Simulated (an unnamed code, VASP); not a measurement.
**PtSe2: VASP beside the unnamed code**

POSCAR

```
PtSe2
1.0
    3.7722852866      0.0000000000      0.0000000000
   -1.8861426433      3.2668948885      0.0000000000
    0.0000000000      0.0000000000      5.3387746858
Pt Se
1 2
Direct
    0.0000000000      0.0000000000      0.0000000000
    0.3333333333      0.6666666667      0.2398864153
    0.6666666667      0.3333333333      0.7601135847
```

The input INCAR.step1:

```
SYSTEM = PtSe2
ALGO = Normal ; EDIFF = 1E-5
ENCUT = 520 ; GGA = PE
ISIF = 2 ; ISMEAR = -1
KPAR = 4 ; LASPH = .TRUE.
LCHARG = .FALSE. ; LREAL = .FALSE.
LWAVE = .TRUE. ; NBANDS = 18
NELM = 100 ; PREC = Accurate
SIGMA = 0.02
```

Contents of INCAR.step2:

```
SYSTEM = PtSe2
ALGO = Normal ; EDIFF = 1E-7
ENCUT = 520 ; GGA = PE
HFSCREEN = 0.2079 ; ISIF = 2
ISMEAR = -1 ; ISTART = 1
KPAR = 4 ; LASPH = .TRUE.
LCHARG = .FALSE. ; LHFCALC = .TRUE.
LREAL = .FALSE. ; LWAVE = .FALSE.
NBANDS = 18 ; NELM = 100
PREC = Accurate ; PRECFOCK = Normal
SIGMA = 0.02
```

The input KPOINTS:

```
k-points
0
G
  6 6 4
  0 0 0
```

Input for the unnamed code:

```yaml
crystal:
  lattice:
    - [3.7722852866, 0.0, 0.0]
    - [-1.8861426433, 3.2668948885, 0.0]
    - [0.0, 0.0, 5.3387746858]
  atoms:
    - { symbol: Pt, position: [0.0, 0.0, 0.0] }
    - { symbol: Se, position: [0.3333333333, 0.6666666667, 0.2398864153] }
    - { symbol: Se, position: [0.6666666667, 0.3333333333, 0.7601135847] }
kpoints:
  mp_grid: { grid: [6, 6, 4] }
  band_path:
    path:
      - [0.0, 0.0, 0.0]
      - [0.5, 0.0, 0.0]
      - [0.3333333333, 0.3333333333, 0.0]
      - [0.0, 0.0, 0.5]
      - [0.5, 0.0, 0.5]
      - [0.3333333333, 0.3333333333, 0.5]
      - [0.0, 0.25, 0.3333333333]
      - [0.0, 0.282552, 0.292969]
    npoints: 1
hamiltonian:
  xc: hse06
scf:
  occupations: { method: fermi_dirac, width: 0.02 }
  n_extra_bands: 4
output:
  forces: true
  stress: true
  eigenvalues: true
```

Change from the starting cell: hydrostatic strain +1.2%.

Alike in both runs: task single point; functional HSE06; k mesh 6 × 6 × 4; occupations fermi-dirac, width 0.02 eV; no spin polarisation.

|  | VASP | unnamed code |
| --- | --- | --- |
| version | VASP 6.6.1 | unnamed code |
| potentials or method | VASP PAW PBE potentials, release 64 (Pt, Se) | plane waves, PAW |
| plane-wave cutoff (eV) | 520 | 420 |
| valence electrons in the cell | 22 | 50 |

|  | VASP | unnamed code | unnamed code less VASP |
| --- | --- | --- | --- |
| pressure (GPa) | -2.9 | -2.7 | +0.19 |
| traceless stress, the component that is largest in VASP (GPa) | 1.92 | 1.85 | -0.068 |
| rms of the force components (eV/Å) | 0.152 | 0.147 | -0.0052 |

Atom by atom the forces differ by 0.005 eV/Å (rms over components). The functional is the same, so the differences come from potentials, cutoffs and numerics. VASP's potentials hold 22 valence electrons a cell and the unnamed code's 50, so a difference there can come from the potentials and not from the codes. The unnamed code's warnings: stress exchange threshold loose, stress scf threshold loose.

Neither program's run includes spin-orbit coupling.

Cost of the runs:

|  | VASP | unnamed code |
| --- | --- | --- |
| wall time | not given | 124 s |
| run on | 4 cores (one MPI rank each) | 4 threads |
| processor | Intel Xeon Platinum 8259CL (Skylake/Cascade Lake) | Arm Neoverse N1 |
| launch command | `mpirun -np 4 vasp_std > vasp.out` | `dft run input.yaml --threads 4 --pin off --max-ram 3686MiB --backend cpu --events-out ev --progress --plain --runs-dir out` |

Each run was timed once on a shared host, so it is rough. A run may also have computed things that aren't shown. The unnamed code was a development build. These times show the scale of the cost.
